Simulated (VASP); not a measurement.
# La3Pb (P1) in VASP: notebook

The runs below take La3Pb through single point, with LDA.

All numbers are computed with VASP 6.6.1; they aren't measurements. Logs are shortened: lines on timing, memory, paths and dates and some standing lists are left out, and cuts for length are marked.

### Step 1. The cell of the first run

The typed cell holds 4 atoms: a = 5.101 Å, b = 5.041 Å, c = 5.058 Å, α = 87.47°, β = 90.40°, γ = 89.11°.

### Step 2. Single point, LDA

Input file INCAR:

```
SYSTEM = La3Pb
PREC = Accurate ; ENCUT = 520
EDIFF = 1E-6 ; ISMEAR = 1
SIGMA = 0.1 ; LREAL = .False.
LASPH = .True. ; NELM = 60
ALGO = Normal ; ISIF = 2
LWAVE = .False. ; LCHARG = .False.
NBANDS = 32
```

Input file KPOINTS:

```
Automatic mesh
0
Gamma
  3 3 3
  0 0 0
```

Input file POSCAR:

```
La3Pb
1.0
    5.1003809190      0.0396536894     -0.0183493155
    0.0396536894      5.0396924050      0.1116233386
   -0.0183493155      0.1116233386      5.0569535402
La Pb
3 1
Direct
    0.4762900000      0.5307600000      0.9932300000
    0.5172000000      0.9992900000      0.4976500000
    0.0268500000      0.4918600000      0.5118100000
    0.9739500000      0.0021900000      0.0210400000
```

Potentials or basis: VASP PAW LDA potentials, release 64 (La, Pb_d).

Command:

```console
$ cat potpaw_LDA.64/La/POTCAR potpaw_LDA.64/Pb_d/POTCAR > POTCAR
$ mpirun -np 1 vasp_std > vasp.out
```

OUTCAR:

```text
SYSTEM = La3Pb
   PREC = Accurate
   ENCUT = 520
   EDIFF = 1E-6
   ISMEAR = 1
   LREAL = .False.
   LASPH = .True.
   NELM = 60
   ISIF = 2

 ion  position               nearest neighbor table
   1  0.476  0.531  0.993-   3 3.35   2 3.38   4 3.48   3 3.50   4 3.51   2 3.56   2 3.62   4 3.65
                             4 3.72
   2  0.517  0.999  0.498-   4 3.36   1 3.38   3 3.50   4 3.51   1 3.56   3 3.60   3 3.62   1 3.62
                             3 3.63   4 3.66   4 3.85
   3  0.027  0.492  0.512-   1 3.35   1 3.50   2 3.50   4 3.50   4 3.50   4 3.59   2 3.60   2 3.62
                             2 3.63   4 3.73
   4  0.974  0.002  0.021-   2 3.36   1 3.48   3 3.50   3 3.50   1 3.51   2 3.51   3 3.59   1 3.65
                             2 3.66   1 3.72   3 3.73   2 3.85

  LATTYP: Found a triclinic cell.
 ALAT       =     5.0582186168
 B/A-ratio  =     1.4251449279
 C/A-ratio  =     1.7649761193
 COS(alpha) =     0.0045998635
 COS(beta)  =     0.5874918424
 COS(gamma) =     0.7066730968

  Lattice vectors:

 A1 = (   0.0183493155,  -0.1116233386,  -5.0569535402)
 A2 = (   5.1187302345,  -0.0719696492,  -5.0753028557)
 A3 = (  -5.1216852929,  -5.1909694330,  -5.1502275633)

Analysis of symmetry for initial positions (statically):
=====================================================================
 Subroutine PRICEL returns:
 Original cell was already a primitive cell.

 Routine SETGRP: Setting up the symmetry group for a
 triclinic supercell.

 Subroutine GETGRP returns: Found  1 space group operations
 (whereof  1 operations were pure point group operations)
 out of a pool of  2 trial point group operations.

The static configuration has the point symmetry C_1 .

Analysis of symmetry for dynamics (positions and initial velocities):
=====================================================================
 Subroutine PRICEL returns:
 Original cell was already a primitive cell.

 Routine SETGRP: Setting up the symmetry group for a
 triclinic supercell.

 Subroutine GETGRP returns: Found  1 space group operations
 (whereof  1 operations were pure point group operations)
 out of a pool of  2 trial point group operations.

The dynamic configuration has the point symmetry C_1 .

 Subroutine INISYM returns: Found  1 space group operations
 (whereof  1 operations are pure point group operations),
 and found     1 'primitive' translations

----------------------------------------------------------------------------------------

                                     Primitive cell

  volume of cell :     129.9123

  direct lattice vectors                    reciprocal lattice vectors
     5.100380919  0.039653689 -0.018349316     0.196078594 -0.001559321  0.000745897
     0.039653689  5.039692405  0.111623339    -0.001559321  0.198534266 -0.004387952
    -0.018349316  0.111623339  5.056953540     0.000745897 -0.004387952  0.197847079

  length of vectors
     5.100568069  5.041084380  5.058218617     0.196086213  0.198588872  0.197897137

  position of ions in fractional coordinates (direct lattice)
     0.476290000  0.530760000  0.993230000
     0.517200000  0.999290000  0.497650000
     0.026850000  0.491860000  0.511810000
     0.973950000  0.002190000  0.021040000

  ion indices of the primitive-cell ions
   primitive index   ion index
                 1           1
                 2           2
                 3           3
                 4           4

----------------------------------------------------------------------------------------

 KPOINTS: Automatic mesh

Automatic generation of k-mesh.
 Grid dimensions read from file:
 generate k-points for:    3    3    3

 Generating k-lattice:

  Cartesian coordinates                     Fractional coordinates (reciprocal lattice)
     0.065359531 -0.000519774  0.000248632     0.333333333  0.000000000  0.000000000
    -0.000519774  0.066178089 -0.001462651    -0.000000000  0.333333333 -0.000000000
     0.000248632 -0.001462651  0.065949026     0.000000000  0.000000000  0.333333333

  Length of vectors
     0.065362071  0.066196291  0.065965712

  Shift w.r.t. Gamma in fractional coordinates (k-lattice)
     0.000000000  0.000000000  0.000000000

 Subroutine IBZKPT returns following result:
 ===========================================

 Found     14 irreducible k-points:

 Following reciprocal coordinates:
            Coordinates               Weight
  0.000000  0.000000  0.000000      1.000000
  0.333333 -0.000000 -0.000000      2.000000
  0.000000  0.333333  0.000000      2.000000
  0.333333  0.333333  0.000000      2.000000
 -0.333333  0.333333 -0.000000      2.000000
 -0.000000 -0.000000  0.333333      2.000000
  0.333333 -0.000000  0.333333      2.000000
 -0.333333 -0.000000  0.333333      2.000000
  0.000000  0.333333  0.333333      2.000000
  0.333333  0.333333  0.333333      2.000000
 -0.333333  0.333333  0.333333      2.000000
 -0.000000 -0.333333  0.333333      2.000000
  0.333333 -0.333333  0.333333      2.000000
 -0.333333 -0.333333  0.333333      2.000000
   k-points           NKPTS =     14   k-points in BZ     NKDIM =     14   number of bands    NBANDS=     32
   number of dos      NEDOS =    301   number of ions     NIONS =      4
   total plane-waves  NPLWV =  64000
   dimension x,y,z NGX =    40 NGY =   40 NGZ =   40
   dimension x,y,z NGXF=    80 NGYF=   80 NGZF=   80
   ions per type =               3   1
   NGX,Y,Z   is equivalent  to a cutoff of  13.04, 13.19, 13.15 a.u.
   NGXF,Y,Z  is equivalent  to a cutoff of  26.07, 26.38, 26.29 a.u.
 SYSTEM =  La3Pb
   PREC   = accura    normal or accurate (medium, high low for compatibility)
   ISTART =      0    job   : 0-new  1-cont  2-samecut
   ICHARG =      2    charge: 1-file 2-atom 10-const
   ISPIN  =      1    spin polarized calculation?
   LNONCOLLINEAR =      F non collinear calculations
   LSORBIT =      F    spin-orbit coupling
   LASPH  =      T    aspherical Exc in radial PAW
   ENCUT  =  520.0 eV  38.22 Ry    6.18 a.u.   9.48  9.37  9.40*2*pi/ulx,y,z
   NELM   =     60;   NELMIN=  2; NELMDL= -5     # of ELM steps
   EDIFF  = 0.1E-05   stopping-criterion for ELM
   LREAL  =      F    real-space projection
   EDIFFG = 0.1E-04   stopping-criterion for IOM
   NSW    =      0    number of steps for IOM
   IBRION =     -1    ionic relax: 0-MD 1-quasi-New 2-CG
   NFREE  =      0    steps in history (QN), initial steepest desc. (CG)
   ISIF   =      2    stress and relaxation
   ISYM   =      2    0-nonsym 1-usesym 2-fastsym
   POTIM  = 0.5000    time-step for ionic-motion
   TEBEG  =    0.0;   TEEND  =   0.0 temperature during run
   PSTRESS=    0.0 pullay stress
   NELECT =      47.0000    total number of electrons
   NUPDOWN=      -1.0000    fix difference up-down
   EMIN   =  10.00;   EMAX   =-10.00  energy-range for DOS
   EFERMI =   0.00;   METHOD = LEGACY
   ISMEAR =     1;   SIGMA  =   0.10  broadening in eV -4-tet -1-fermi 0-gaus
   EFERMI_NEDOS =   21; number of points for ismear=-14 and -15
   IALGO  =     38    algorithm
   IMIX   =      4    mixing-type and parameters
     AMIX     =   0.40;   BMIX     =  1.00
     AMIX_MAG =   1.60;   BMIX_MAG =  1.00
  volume/ion in A,a.u.               =      32.48       219.17
  Fermi-wavevector in a.u.,A,eV,Ry     =   1.166516  2.204395 18.514253  1.360759
  Thomas-Fermi vector in A             =   2.303028
   LORBIT       =      0    0 simple, 1 ext, 2 COOP (PROOUT), +10 PAW based schemes
   GGA     = CA    functional components
   LHFCALC =     F    Hartree Fock is set to
   AEXX    =    0.0000 exact exchange contribution
   IVDW    =     0    specifies the selected vdW correction
   LEPSILON=     F    determine dielectric tensor
   LRPA    =     F    only Hartree local field effects (RPA)
 non-spin polarized calculation
 Methfessel and Paxton  Order N= 1 SIGMA  =   0.10
  energy-cutoff  :      520.00
  volume of cell :      129.91
 maximum number of plane-waves:      3525
 NGX is ok and might be reduce to    40
   NGX = 19   NGY = 19   NGZ = 19

 number of electron      47.0000002 magnetization

 Free energy of the ion-electron system (eV)
  ---------------------------------------------------
  ext. energy  EPLUGINS =         0.00000000
  ---------------------------------------------------
  free energy    TOTEN  =       -22.31895071 eV

  energy without entropy =      -22.30557053  energy(sigma->0) =      -22.31449065

 E-fermi :   8.3689     XC(G=0): -10.2711

 val. band max:        8.3639836233   @ k =   0.0000   0.0000   0.0000
 cond. band min:       8.3765588716   @ k =  -0.0000  -0.3333   0.3333
 fundamental gap:      0.0125752483
 Fermi energy:         8.3688652059

 k-point     1 :       0.0000    0.0000    0.0000
  band No.  band energies     occupation
      1     -24.4408      2.00000
      2     -24.0945      2.00000
      3     -24.0820      2.00000
      4      -8.8679      2.00000
      5      -8.7675      2.00000
      6      -8.6376      2.00000
[... 24 lines left out ...]
     31      10.0256     -0.00000
     32      10.0850     -0.00000

 k-point     2 :       0.3333   -0.0000   -0.0000
  band No.  band energies     occupation
      1     -24.3796      2.00000
      2     -24.1660      2.00000
      3     -24.0731      2.00000
      4      -8.7796      2.00000
      5      -8.5925      2.00000
      6      -8.4699      2.00000
[... 24 lines left out ...]
     31       9.9649     -0.00000
     32      10.0591     -0.00000

 k-point     3 :       0.0000    0.3333    0.0000
  band No.  band energies     occupation
      1     -24.3745      2.00000
      2     -24.1652      2.00000
      3     -24.0790      2.00000
      4      -8.7239      2.00000
      5      -8.6072      2.00000
      6      -8.4765      2.00000
[... 24 lines left out ...]
     31       9.9685     -0.00000
     32       9.9955     -0.00000

 k-point     4 :       0.3333    0.3333    0.0000
  band No.  band energies     occupation
      1     -24.3268      2.00000
      2     -24.1902      2.00000
      3     -24.1008      2.00000
      4      -8.7464      2.00000
      5      -8.5946      2.00000
      6      -8.4782      2.00000
[... 24 lines left out ...]
     31       9.9366     -0.00000
     32       9.9819     -0.00000

 k-point     5 :      -0.3333    0.3333   -0.0000
  band No.  band energies     occupation
      1     -24.3270      2.00000
      2     -24.1799      2.00000
      3     -24.1112      2.00000
      4      -8.7263      2.00000
      5      -8.5546      2.00000
      6      -8.4744      2.00000
[... 234 lines left out ...]
     31       9.9373     -0.00000
     32       9.9598     -0.00000

 k-point    12 :      -0.0000   -0.3333    0.3333
  band No.  band energies     occupation
      1     -24.3025      2.00000
      2     -24.1917      2.00000
      3     -24.1243      2.00000
      4      -8.7136      2.00000
      5      -8.5926      2.00000
      6      -8.4925      2.00000
[... 24 lines left out ...]
     31       9.9597     -0.00000
     32      10.0556     -0.00000

 k-point    13 :       0.3333   -0.3333    0.3333
  band No.  band energies     occupation
      1     -24.2673      2.00000
      2     -24.1837      2.00000
      3     -24.1648      2.00000
      4      -8.9650      2.00000
      5      -8.6058      2.00000
      6      -8.5740      2.00000
[... 24 lines left out ...]
     31       9.9758     -0.00000
     32      10.0174     -0.00000

 k-point    14 :      -0.3333   -0.3333    0.3333
  band No.  band energies     occupation
      1     -24.2713      2.00000
      2     -24.2013      2.00000
      3     -24.1430      2.00000
      4      -9.0089      2.00000
      5      -8.6019      2.00000
      6      -8.5623      2.00000
[... 24 lines left out ...]
     31       9.9236     -0.00000
     32       9.9881     -0.00000

------------------------ aborting loop because EDIFF is reached ----------------------------------------

  FORCE on cell =-STRESS in cart. coord.  units (eV):
  Direction    XX          YY          ZZ          XY          YZ          ZX
  --------------------------------------------------------------------------------------
  -------------------------------------------------------------------------------------
  Total       -2.2168761     -2.2651911     -2.0424991     -0.1934670     -0.4734941     -0.1169785
  in kB      -27.3401929    -27.9360496    -25.1896436     -2.3859819     -5.8394873     -1.4426678
  external PRESSURE =     -26.8219620 kB  Pullay stress =       0.0000000 kB

 VOLUME and BASIS-vectors are now :
 -----------------------------------------------------------------------------
  energy-cutoff  :      520.00
  volume of cell :      129.91
      direct lattice vectors                 reciprocal lattice vectors
     5.100380919  0.039653689 -0.018349316     0.196078594 -0.001559321  0.000745897
     0.039653689  5.039692405  0.111623339    -0.001559321  0.198534266 -0.004387952
    -0.018349316  0.111623339  5.056953540     0.000745897 -0.004387952  0.197847079

 POSITION                                       TOTAL-FORCE (eV/Angst)
 -----------------------------------------------------------------------------------
      2.43208      2.80462      5.07322         0.319717     -0.344033      0.204209
      2.66841      5.11217      2.61865        -0.105787      0.184474      0.069347
      0.14706      2.53702      2.64261        -0.512377      0.060037     -0.082006
      4.96722      0.05201      0.08877         0.298447      0.099521     -0.191549
 -----------------------------------------------------------------------------------
    total drift:                               -0.000510     -0.000078      0.000591

  FREE ENERGIE OF THE ION-ELECTRON SYSTEM (eV)
  ---------------------------------------------------
  free  energy   TOTEN  =       -22.3189507098 eV

  energy  without entropy=      -22.3055705342  energy(sigma->0) =      -22.31449065
```

Wall time 56 s (1 thread of Intel Xeon Platinum 8375C at 2.90GHz (Ice Lake), shared host); peak memory 0.23 GiB.

What came out:

- Free energy: -22.3190 eV
- Pressure: -2.7 GPa
- Largest force: 0.522 eV/Å
- Band gap on the k mesh: zero (an odd number of electrons rules out a gap without spin polarisation)

Forces in eV/Å, atoms in the order of the input:
```
La   0.320 -0.344  0.204
La  -0.106  0.184  0.069
La  -0.512  0.060 -0.082
Pb   0.298  0.100 -0.192
```

Levels at points of the mesh, in eV from the Fermi level:
| k point | band 20 | band 21 | band 22 | band 23 | band 24 | band 25 | band 26 | band 27 |
| --- | --- | --- | --- | --- | --- | --- | --- | --- |
| (0.00, 0.00, 0.00) | -1.20 | -1.10 | -1.01 | -0.99 | -0.86 | 0.00 | 0.05 | 0.22 |

Caveat: the k points lie up to 0.42 Å⁻¹ apart, too coarse for converged energies and pressures of a metal; spin-orbit coupling is left out, which moves the levels of the heavy elements.

(Continued in part 2 of 2.)
